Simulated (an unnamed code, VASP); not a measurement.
# HfSiO4 in VASP and in the unnamed code

```xyz
12
Lattice="-3.2862 3.2862 2.9816 3.2862 -3.2862 2.9816 3.2862 3.2862 -2.9816" Properties=species:S:1:pos:R:3 pbc="T T T"
Hf    0.0000    3.2862    1.4908
Hf    0.0000    0.0000    0.0000
Si    3.2862    0.0000    1.4908
Si    0.0000    0.0000    2.9816
O     3.2862    2.0736   -1.0746
O     4.4989    0.0000    0.4162
O     0.0000    1.2126    1.9070
O     2.0736    0.0000    0.4162
O     3.2862    1.2126    2.5654
O     1.2126    0.0000    4.0562
O     3.2863   -1.2126    2.5654
O     2.0736    3.2862    1.0746
```

Alike in both runs: task relaxation of the atoms; functional PBE; k mesh 5 × 5 × 5; occupations fermi-dirac, width 0.02 eV; no spin polarisation.

|  | VASP | unnamed code |
| --- | --- | --- |
| version | VASP 6.6.1 | unnamed code |
| potentials or method | VASP PAW PBE potentials, release 64 (Hf_pv, Si, O) | plane-wave PAW, scalar-relativistic |
| plane-wave cutoff (eV) | 520 | 420 |
| valence electrons in the cell | 76 | 108 |

```tsv
	VASP	unnamed code	unnamed code less VASP
gap on the k mesh at the Fermi level, each at its own relaxed structure (eV)	5.44	5.48	+0.040
```

VASP's potentials hold 76 valence electrons a cell and the unnamed code's 108, so a difference there can come from the potentials and not from the codes. The unnamed code's warnings: stress scf threshold loose.

Spin-orbit coupling is off throughout.

How long it took:

- unnamed code: 17 s of wall time on 1 thread of an Intel Xeon 6975P-C (Granite Rapids), started by `dft run input.yaml --threads 1 --pin off --max-ram 2560MiB --backend cpu --events-out ev --progress --plain --runs-dir out`.

Each time is that of a single run on a shared host, so it is rough. The unnamed code's time covers its whole relaxation, of 4 steps. The unnamed code was a development build.
